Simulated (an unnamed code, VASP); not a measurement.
**Two plane-wave programs on SnO**

File INCAR:

```
  PREC = Accurate
  ENCUT = 520
  EDIFF = 1E-6
  ISMEAR = -1
  SIGMA = 0.02
  LREAL = F
  LASPH = T
  NELM = 60
  ALGO = Normal
  ISIF = 2
  LWAVE = F
  LCHARG = T
  GGA = PE
  LELF = T
  LVHAR = T
  NBANDS = 28
```

The input KPOINTS:

```
Automatic mesh
0
Gamma
  12 12 6
```

The input POSCAR:

```
SnO
1.0
    4.0710427221      0.0000000000      0.0000000000
   -2.0355213610      3.5727872084      0.0000000000
    0.0000000000      0.0000000000      5.1854029691
Sn O
2 2
Direct
    0.3511104838      0.7022209675      0.2500000000
    0.6488895162      0.2977790325      0.7500000000
    0.7156805601      0.4313611203      0.2500000000
    0.2843194399      0.5686388797      0.7500000000
```

Input for the unnamed code:

```yaml
crystal:
  lattice:
    - [4.0710427221, 0.0, 0.0]
    - [-2.035521361, 3.5727872084, 0.0]
    - [0.0, 0.0, 5.1854029691]
  atoms:
    - { symbol: Sn, position: [0.3511104838, 0.7022209675, 0.25] }
    - { symbol: Sn, position: [0.6488895162, 0.2977790325, 0.75] }
    - { symbol: O, position: [0.7156805601, 0.4313611203, 0.25] }
    - { symbol: O, position: [0.2843194399, 0.5686388797, 0.75] }
kpoints:
  mp_grid: { grid: [12, 12, 6] }
  band_path:
    path:
      - [0.0, 0.0, 0.0]
      - [0.5, 0.0, 0.0]
      - [0.3333333333, 0.3333333333, 0.0]
      - [0.0, 0.0, 0.5]
      - [0.5, 0.0, 0.5]
      - [0.3333333333, 0.3333333333, 0.5]
    npoints: 1
hamiltonian:
  xc: pbe
scf:
  occupations: { method: fermi_dirac, width: 0.02 }
  n_extra_bands: 5
output:
  forces: true
  stress: true
  eigenvalues: true
  write_density: true
  write_potential: true
  elf: true
  volumetric_format: npy
```

Change from the starting cell: uniaxial_x strain -1.3%.

Alike in both runs: task single point; functional PBE; k mesh 12 × 12 × 6; occupations fermi-dirac, width 0.02 eV; no spin polarisation.

```csv
,VASP,unnamed code
version,VASP 6.6.1,unnamed code
potentials or method,"VASP PAW PBE potentials, release 64 (Sn_d, O)","plane waves, PAW"
plane-wave cutoff (eV),520,420
valence electrons in the cell,40,40
```

```tsv
	VASP	unnamed code	unnamed code less VASP
pressure (GPa)	3.6	3.5	-0.05
traceless stress, the component that is largest in VASP (GPa)	3.82	3.97	+0.148
rms of the force components (eV/Å)	0.111	0.097	-0.0140
```

Atom by atom the forces differ by 0.014 eV/Å (rms over components). The functional is the same, so the differences come from potentials, cutoffs and numerics.

Time and hardware:

|  | unnamed code | VASP |
| --- | --- | --- |
| wall time | 15 s | not given |
| run on | 4 threads | 1 core |
| processor | not recorded | Intel Xeon Platinum 8375C (Ice Lake) |
| launch command | `dft run input.yaml --threads 4 --pin off --max-ram 3686MiB --backend cpu --events-out ev --progress --plain --runs-dir out` | `mpirun -np 1 vasp_std > vasp.out` |

Each run was timed once on a host shared with other jobs, which can slow it. A run may also have computed things that aren't shown. The unnamed code was a development build. These times show the scale of the cost.
